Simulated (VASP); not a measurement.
A run of VASP 6.6.1 is set up as follows.

The input POSCAR:

```
Bi
1.0
    2.2672586491      1.3090023913      4.1166667488
   -2.2672586491      1.3090023913      4.1166667488
    0.0000000000     -2.6180047827      4.1166667487
Bi
2
Direct
    0.2317091399      0.2317091399      0.2317091399
    0.7682908601      0.7682908601      0.7682908601
```

The input INCAR.step1:

```
  PREC = Accurate
  ENCUT = 520
  ISMEAR = 0
  SIGMA = 0.01
  LREAL = F
  LASPH = T
  NELM = 80
  NBANDS = 22
  GGA = PE
  ALGO = Normal
  EDIFF = 1E-4
  LWAVE = T
  LCHARG = F
```

Contents of INCAR.step2:

```
  PREC = Accurate
  ENCUT = 520
  EDIFF = 1E-6
  ISMEAR = 0
  SIGMA = 0.01
  LREAL = F
  LASPH = T
  NELM = 80
  ALGO = Normal
  ISIF = 2
  LWAVE = F
  LCHARG = F
  METAGGA = R2SCAN
  LMIXTAU = T
  NBANDS = 22
  ISTART = 1
```

File KPOINTS:

```
regular mesh
0
Gamma
  9 9 9
```

Potentials or basis: VASP PAW PBE potentials, release 64 (Bi_d).

Run with:

```sh
$ cat potpaw_PBE.64/Bi_d/POTCAR > POTCAR
$ cp INCAR.step1 INCAR
$ mpirun -np 1 vasp_std > vasp.out
$ cp INCAR.step2 INCAR
$ mpirun -np 1 vasp_std > vasp.out
```

Predict the pressure.

0.0 GPa.

Estimate the largest force.

0.004 eV/Å.

Forces on the atoms (eV/Å):
```
Bi   0.000  0.000  0.004
Bi   0.000  0.000 -0.004
```

Caveat: the PAW data sets were made with another functional, which shifts forces and pressure a little.

Run time: the r2SCAN single point behind this (2 atoms in its input) took 4.4 min on one MPI rank of Intel Xeon Platinum 8488C (Sapphire Rapids). The host was shared with other jobs.
